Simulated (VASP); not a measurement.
# TiRu4 (P2_1/m) in VASP: single point with PBE

Aim: the single point of TiRu4 with PBE.

All numbers are computed with VASP 6.6.1; they aren't measurements. Logs are shortened: lines on timing, memory, paths and dates and some standing lists are left out, and cuts for length are marked.

## 1. The cell of the first run

It takes space group P2_1/m (No. 11, monoclinic). Conventional cell: a = 4.772 Å, b = 4.349 Å, c = 7.228 Å, α = 90.00°, β = 108.74°, γ = 90.00°. Ti (site symmetry m) has 12 Ru at 2.67 to 2.81 Å within 3.5 Å. Within 3.5 Å of Ru (site symmetry m) lie 9 Ru at 2.67 to 2.76 Å and 3 Ti at 2.72 to 2.75 Å. Ru (site symmetry m) has 8 Ru at 2.65 to 2.83 Å and 4 Ti at 2.71 to 2.81 Å within 3.5 Å. Within 3.5 Å of Ru (site symmetry m) lie 9 Ru at 2.66 to 2.83 Å and 3 Ti at 2.67 to 2.78 Å. Within 3.5 Å of Ru (site symmetry m) lie 10 Ru at 2.66 to 2.80 Å and 2 Ti at 2.73 to 2.80 Å.

## 2. Single point, PBE

INCAR

```
ALGO     = Fast           # electronic algorithm
EDIFF    = 1E-7           # SCF threshold, eV
ENCUT    = 520            # plane-wave cutoff, eV
GGA      = PE             # functional
ISIF     = 2              # what is computed and relaxed
ISMEAR   = 0              # smearing method
KPAR     = 4            
LASPH    = True           # aspherical terms in the spheres
LCHARG   = False          # write CHGCAR
LREAL    = False          # projectors in reciprocal space
LWAVE    = False          # write WAVECAR
NBANDS   = 79             # bands
NELM     = 100            # most SCF steps
PREC     = Accurate       # precision mode
SIGMA    = 0.1            # smearing width, eV
```

KPOINTS

```
k-points
0
Gamma
  8 8 6
```

POSCAR

```
TiRu4
1.0
    4.7715603382      0.0000000000     -0.0057506282
    0.0000000000      4.3493394644      0.0000000000
   -2.4409580797      0.0000000000      6.8474890836
Ti Ru
2 8
Direct
    0.2489467636      0.7500000000      0.1990226170
    0.7510532364      0.2500000000      0.8009773830
    0.5366001158      0.2500000000      0.3991355150
    0.4633998842      0.7500000000      0.6008644850
    0.3452426800      0.2500000000      0.0055295896
    0.0702105128      0.7500000000      0.7930521071
    0.1376213307      0.2500000000      0.5960356540
    0.9297894872      0.2500000000      0.2069478929
    0.8623786693      0.7500000000      0.4039643460
    0.6547573200      0.7500000000      0.9944704104
```

Potentials or basis: VASP PAW PBE potentials, release 64 (Ti_sv, Ru_pv).

Run with:

```console
$ cat potpaw_PBE.64/Ti_sv/POTCAR potpaw_PBE.64/Ru_pv/POTCAR > POTCAR
$ mpirun -np 4 vasp_std > vasp.out
```

OUTCAR:

```text
EDIFF = 1E-7
   ENCUT = 520
   GGA = PE
   ISIF = 2
   ISMEAR = 0
   LASPH = True
   LREAL = False
   NELM = 100
   PREC = Accurate

 ion  position               nearest neighbor table
   1  0.249  0.750  0.199-   8 2.67   8 2.67   5 2.71   5 2.71   3 2.72   3 2.72  10 2.72   9 2.73
                             4 2.75   6 2.78   9 2.80  10 2.81
   2  0.751  0.250  0.801-   6 2.67   6 2.67  10 2.71  10 2.71   4 2.72   4 2.72   5 2.72   7 2.73
                             3 2.75   8 2.78   7 2.80   5 2.81
   3  0.537  0.250  0.399-   9 2.67   9 2.67   8 2.69   5 2.69   4 2.71   4 2.71   1 2.72   1 2.72
                             7 2.74   7 2.74   2 2.75   8 2.76
   4  0.463  0.750  0.601-   7 2.67   7 2.67   6 2.69  10 2.69   3 2.71   3 2.71   2 2.72   2 2.72
                             9 2.74   9 2.74   1 2.75   6 2.76
   5  0.345  0.250  0.006-  10 2.65  10 2.65   8 2.68   3 2.69   1 2.71   1 2.71   2 2.72   6 2.73
                             6 2.73   7 2.80   2 2.81   8 2.83
   6  0.070  0.750  0.793-   9 2.66   2 2.67   2 2.67  10 2.68   7 2.68   7 2.68   4 2.69   5 2.73
                             5 2.73   4 2.76   1 2.78  10 2.83
   7  0.138  0.250  0.596-   8 2.66   4 2.67   4 2.67   9 2.68   9 2.68   6 2.68   6 2.68   2 2.73
                             3 2.74   3 2.74   2 2.80   5 2.80
   8  0.930  0.250  0.207-   7 2.66   1 2.67   1 2.67   5 2.68   9 2.68   9 2.68   3 2.69  10 2.73
                            10 2.73   3 2.76   2 2.78   5 2.83
   9  0.862  0.750  0.404-   6 2.66   3 2.67   3 2.67   7 2.68   7 2.68   8 2.68   8 2.68   1 2.73
                             4 2.74   4 2.74   1 2.80  10 2.80
  10  0.655  0.750  0.994-   5 2.65   5 2.65   6 2.68   4 2.69   2 2.71   2 2.71   1 2.72   8 2.73
                             8 2.73   9 2.80   1 2.81   6 2.83

  LATTYP: Found a simple monoclinic cell.
 ALAT       =     4.7715638035
 B/A-ratio  =     0.9115123770
 C/A-ratio  =     1.5147654392
 COS(beta)  =    -0.3213086982

  Lattice vectors:

 A1 = (   4.7715603382,   0.0000000000,  -0.0057506282)
 A2 = (   0.0000000000,  -4.3493394644,   0.0000000000)
 A3 = (  -2.3306022585,   0.0000000000,  -6.8417384554)

Analysis of symmetry for initial positions (statically):
=====================================================================
 Subroutine PRICEL returns:
 Original cell was already a primitive cell.

 Routine SETGRP: Setting up the symmetry group for a
 simple monoclinic supercell.

 Subroutine GETGRP returns: Found  4 space group operations
 (whereof  2 operations were pure point group operations)
 out of a pool of  4 trial point group operations.

The static configuration has the point symmetry S_2 .
 The point group associated with its full space group is C_2h.

Analysis of symmetry for dynamics (positions and initial velocities):
=====================================================================
 Subroutine PRICEL returns:
 Original cell was already a primitive cell.

 Routine SETGRP: Setting up the symmetry group for a
 simple monoclinic supercell.

 Subroutine GETGRP returns: Found  4 space group operations
 (whereof  2 operations were pure point group operations)
 out of a pool of  4 trial point group operations.

The dynamic configuration has the point symmetry S_2 .
 The point group associated with its full space group is C_2h.

 Subroutine INISYM returns: Found  4 space group operations
 (whereof  2 operations are pure point group operations),
 and found     1 'primitive' translations

----------------------------------------------------------------------------------------

                                     Primitive cell

  volume of cell :     142.0458

  direct lattice vectors                    reciprocal lattice vectors
     4.771560338  0.000000000 -0.005750628     0.209665127  0.000000000  0.074740358
     0.000000000  4.349339464  0.000000000     0.000000000  0.229919970  0.000000000
    -2.440958080  0.000000000  6.847489084     0.000176080  0.000000000  0.146101701

  length of vectors
     4.771563803  4.349339464  7.269551781     0.222588379  0.229919970  0.146101807

  position of ions in fractional coordinates (direct lattice)
     0.248946764  0.750000000  0.199022617
     0.751053236  0.250000000  0.800977383
     0.536600116  0.250000000  0.399135515
     0.463399884  0.750000000  0.600864485
     0.345242680  0.250000000  0.005529590
     0.070210513  0.750000000  0.793052107
     0.137621331  0.250000000  0.596035654
     0.929789487  0.250000000  0.206947893
     0.862378669  0.750000000  0.403964346
     0.654757320  0.750000000  0.994470410

  ion indices of the primitive-cell ions
   primitive index   ion index
                 1           1
                 2           2
                 3           3
                 4           4
                 5           5
                 6           6
                 7           7
                 8           8
                 9           9
                10          10

----------------------------------------------------------------------------------------

 KPOINTS: k-points

Automatic generation of k-mesh.
 Grid dimensions read from file:
 generate k-points for:    8    8    6

 Generating k-lattice:

  Cartesian coordinates                     Fractional coordinates (reciprocal lattice)
     0.026208141  0.000000000  0.009342545     0.125000000  0.000000000  0.000000000
     0.000000000  0.028739996  0.000000000     0.000000000  0.125000000  0.000000000
     0.000029347  0.000000000  0.024350284     0.000000000  0.000000000  0.166666667

  Length of vectors
     0.027823547  0.028739996  0.024350301

  Shift w.r.t. Gamma in fractional coordinates (k-lattice)
     0.000000000  0.000000000  0.000000000

 Subroutine IBZKPT returns following result:
 ===========================================

 Found    130 irreducible k-points:

 Following reciprocal coordinates:
            Coordinates               Weight
  0.000000  0.000000  0.000000      1.000000
  0.125000  0.000000  0.000000      2.000000
  0.250000  0.000000  0.000000      2.000000
  0.375000  0.000000  0.000000      2.000000
  0.500000  0.000000  0.000000      1.000000
  0.000000  0.125000  0.000000      2.000000
[... 16 lines left out ...]
  0.250000  0.500000  0.000000      2.000000
  0.375000  0.500000  0.000000      2.000000
 [... further k-points ...]
   k-points           NKPTS =    130   k-points in BZ     NKDIM =    130   number of bands    NBANDS=     79
   number of dos      NEDOS =    301   number of ions     NIONS =     10
   total plane-waves  NPLWV =  62208
   dimension x,y,z NGX =    36 NGY =   32 NGZ =   54
   dimension x,y,z NGXF=    72 NGYF=   64 NGZF=  108
   ions per type =               2   8
   NGX,Y,Z   is equivalent  to a cutoff of  12.54, 12.23, 12.35 a.u.
   NGXF,Y,Z  is equivalent  to a cutoff of  25.09, 24.46, 24.70 a.u.
 SYSTEM =  unknown system
   PREC   = accura    normal or accurate (medium, high low for compatibility)
   ISTART =      0    job   : 0-new  1-cont  2-samecut
   ICHARG =      2    charge: 1-file 2-atom 10-const
   ISPIN  =      1    spin polarized calculation?
   LNONCOLLINEAR =      F non collinear calculations
   LSORBIT =      F    spin-orbit coupling
   LASPH  =      T    aspherical Exc in radial PAW
   ENCUT  =  520.0 eV  38.22 Ry    6.18 a.u.   8.87  8.09 13.52*2*pi/ulx,y,z
   NELM   =    100;   NELMIN=  2; NELMDL= -5     # of ELM steps
   EDIFF  = 0.1E-06   stopping-criterion for ELM
   LREAL  =      F    real-space projection
   EDIFFG = 0.1E-05   stopping-criterion for IOM
   NSW    =      0    number of steps for IOM
   IBRION =     -1    ionic relax: 0-MD 1-quasi-New 2-CG
   NFREE  =      0    steps in history (QN), initial steepest desc. (CG)
   ISIF   =      2    stress and relaxation
   ISYM   =      2    0-nonsym 1-usesym 2-fastsym
   POTIM  = 0.5000    time-step for ionic-motion
   TEBEG  =    0.0;   TEEND  =   0.0 temperature during run
   PSTRESS=    0.0 pullay stress
   NELECT =     136.0000    total number of electrons
   NUPDOWN=      -1.0000    fix difference up-down
   EMIN   =  10.00;   EMAX   =-10.00  energy-range for DOS
   EFERMI =   0.00;   METHOD = LEGACY
   ISMEAR =     0;   SIGMA  =   0.10  broadening in eV -4-tet -1-fermi 0-gaus
   EFERMI_NEDOS =   21; number of points for ismear=-14 and -15
   IALGO  =     68    algorithm
   IMIX   =      4    mixing-type and parameters
     AMIX     =   0.40;   BMIX     =  1.00
     AMIX_MAG =   1.60;   BMIX_MAG =  1.00
  volume/ion in A,a.u.               =      14.20        95.86
  Fermi-wavevector in a.u.,A,eV,Ry     =   1.613535  3.049139 35.422691  2.603494
  Thomas-Fermi vector in A             =   2.708589
   LORBIT       =      0    0 simple, 1 ext, 2 COOP (PROOUT), +10 PAW based schemes
   GGA     = PE    functional components
   LHFCALC =     F    Hartree Fock is set to
   AEXX    =    0.0000 exact exchange contribution
   IVDW    =     0    specifies the selected vdW correction
   LEPSILON=     F    determine dielectric tensor
   LRPA    =     F    only Hartree local field effects (RPA)
 non-spin polarized calculation
 RMM-DIIS sequential band-by-band and
 Gauss-broadening in eV      SIGMA  =   0.10
  energy-cutoff  :      520.00
  volume of cell :      142.05
 maximum number of plane-waves:      3848
   NGX = 17   NGY = 17   NGZ = 27

 number of electron     136.0000015 magnetization

 Free energy of the ion-electron system (eV)
  ---------------------------------------------------
  ext. energy  EPLUGINS =         0.00000000
  ---------------------------------------------------
  free energy    TOTEN  =       -90.94873279 eV

  energy without entropy =      -90.87815938  energy(sigma->0) =      -90.91344608

 E-fermi :  11.5986     XC(G=0): -13.5568

 val. band max:       11.5955830415   @ k =   0.2500   0.0000   0.3333
 cond. band min:      11.5988837313   @ k =   0.1250   0.0000   0.0000
 fundamental gap:      0.0033006898
 Fermi energy:        11.5985954806

 k-point     1 :       0.0000    0.0000    0.0000
  band No.  band energies     occupation
      1     -45.0158      2.00000
      2     -45.0153      2.00000
      3     -31.5292      2.00000
      4     -31.3575      2.00000
      5     -31.2839      2.00000
      6     -31.2587      2.00000
[... 71 lines left out ...]
     78      13.4264      0.00000
     79      14.1291      0.00000
[... 1884 lines left out ...]
     78      13.4540      0.00000
     79      13.7584      0.00000

 [... further k-points ...]
[... 5 lines left out ...]
  --------------------------------------------------------------------------------------
  -------------------------------------------------------------------------------------
  Total       -0.0897012     -0.0708567     -0.0888707      0.0000000      0.0000000     -0.0038800
  in kB       -1.0117667     -0.7992136     -1.0023991      0.0000000      0.0000000     -0.0437633
  external PRESSURE =      -0.9377931 kB  Pullay stress =       0.0000000 kB

 VOLUME and BASIS-vectors are now :
 -----------------------------------------------------------------------------
  energy-cutoff  :      520.00
  volume of cell :      142.05
      direct lattice vectors                 reciprocal lattice vectors
     4.771560338  0.000000000 -0.005750628     0.209665127  0.000000000  0.074740358
     0.000000000  4.349339464  0.000000000     0.000000000  0.229919970  0.000000000
    -2.440958080  0.000000000  6.847489084     0.000176080  0.000000000  0.146101701

 POSITION                                       TOTAL-FORCE (eV/Angst)
 -----------------------------------------------------------------------------------
      0.70206      3.26200      1.36137         0.002737     -0.000000      0.001293
      1.62854      1.08733      5.48036        -0.002737      0.000000     -0.001293
      1.58615      1.08733      2.72999        -0.001311      0.000000      0.001283
      0.74446      3.26200      4.11175         0.001311      0.000000     -0.001283
      1.63385      1.08733      0.03588        -0.001452      0.000000     -0.000794
     -1.60079      3.26200      5.43001        -0.000356      0.000000      0.001697
     -0.79823      1.08733      4.08056         0.001536      0.000000      0.002338
      3.93140      1.08733      1.41173         0.000356      0.000000     -0.001697
      3.12883      3.26200      2.76118        -0.001536      0.000000     -0.002338
      0.69675      3.26200      6.80586         0.001452      0.000000      0.000794
 -----------------------------------------------------------------------------------
    total drift:                                0.000000      0.000000      0.000000

  FREE ENERGIE OF THE ION-ELECTRON SYSTEM (eV)
  ---------------------------------------------------
  free  energy   TOTEN  =       -90.9487327922 eV

  energy  without entropy=      -90.8781593768  energy(sigma->0) =      -90.91344608
```

Wall time 35 min (4 MPI ranks of Oxide Virtual Turin-like, shared host); peak memory 0.97 GiB.

Results:

| Property | Result |
| --- | --- |
| Free energy | -90.9487 eV |
| Pressure | -0.1 GPa |
| Largest force | 0.003 eV/Å |
| Band gap on the k mesh | zero (bands 68 and 69 overlap by 0.54 eV) |

Forces in eV/Å, atoms in the order of the input:
```
Ti   0.003  0.000  0.001
Ti  -0.003  0.000 -0.001
Ru  -0.001  0.000  0.001
Ru   0.001  0.000 -0.001
Ru  -0.001  0.000 -0.001
Ru   0.000  0.000  0.002
Ru   0.002  0.000  0.002
Ru   0.000  0.000 -0.002
Ru  -0.002  0.000 -0.002
Ru   0.001  0.000  0.001
```

Levels at points of the mesh, in eV from the Fermi level:
| k point | band 64 | band 65 | band 66 | band 67 | band 68 | band 69 | band 70 | band 71 | band 72 | band 73 |
| --- | --- | --- | --- | --- | --- | --- | --- | --- | --- | --- |
| (0.00, 0.00, 0.00) | -0.77 | -0.62 | -0.58 | -0.55 | -0.35 | 0.03 | 0.45 | 0.76 | 1.29 | 1.45 |
| (0.50, 0.00, 0.00) | -0.95 | -0.71 | -0.29 | -0.02 | 0.07 | 0.09 | 0.27 | 0.40 | 0.48 | 0.97 |
| (0.00, 0.50, 0.00) | -1.10 | -0.73 | -0.73 | -0.39 | -0.39 | -0.09 | -0.09 | 0.58 | 0.58 | 1.32 |
| (0.50, 0.50, 0.00) | -0.73 | -0.28 | -0.28 | -0.03 | -0.03 | 0.10 | 0.10 | 0.96 | 0.96 | 1.39 |
| (0.00, 0.00, 0.50) | -0.69 | -0.67 | -0.57 | -0.38 | -0.27 | -0.24 | -0.16 | -0.15 | 0.54 | 0.55 |
| (0.50, 0.00, 0.50) | -0.75 | -0.47 | -0.40 | -0.29 | -0.19 | -0.04 | 0.34 | 0.43 | 0.67 | 0.85 |
| (0.00, 0.50, 0.50) | -0.93 | -0.38 | -0.38 | -0.15 | -0.15 | -0.06 | -0.06 | 0.83 | 0.83 | 1.33 |
| (0.50, 0.50, 0.50) | -0.77 | -0.30 | -0.30 | 0.08 | 0.08 | 0.30 | 0.30 | 0.99 | 0.99 | 1.07 |
